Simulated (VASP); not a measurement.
A run of VASP 6.6.1 is set up as follows.

INCAR

```
SYSTEM = ZnCl
PREC = Accurate
ENCUT = 520
EDIFF = 1E-6
ISMEAR = 0
SIGMA = 0.1
LREAL = .False.
LASPH = .True.
NELM = 60
ALGO = Normal
ISIF = 2
LWAVE = .False.
LCHARG = .False.
GGA = PE
NBANDS = 16
```

Contents of KPOINTS:

```
regular mesh
0
Gamma
  16 16 16
  0 0 0
```

Contents of POSCAR:

```
ZnCl
1.0
    0.0000000000      3.0832643339      3.0832643339
    3.0832643339      0.0000000000      3.0832643339
    3.0832643339      3.0832643339      0.0000000000
Zn Cl
1 1
Direct
    0.0000000000      0.0000000000      0.0000000000
    0.2500000000      0.2500000000      0.2500000000
```

Potentials or basis: VASP PAW PBE potentials, release 64 (Zn, Cl).

Run with:

```console
$ cat potpaw_PBE.64/Zn/POTCAR potpaw_PBE.64/Cl/POTCAR > POTCAR
$ mpirun -np 1 vasp_std > vasp.out
```

Question: What does it give for the band gap on the k mesh?

Answer: Zero (an odd number of electrons rules out a gap without spin polarisation).

Question: What does it give for the pressure?

Answer: 0.0 GPa.

Caveat: an odd number of electrons without spin polarisation forces a metal; a magnetic or distorted state may lie lower.

The PBE single point behind this (2 atoms in its input) took 76 s (wall time) on one MPI rank of Intel Xeon 8481C. The host was shared with other jobs.
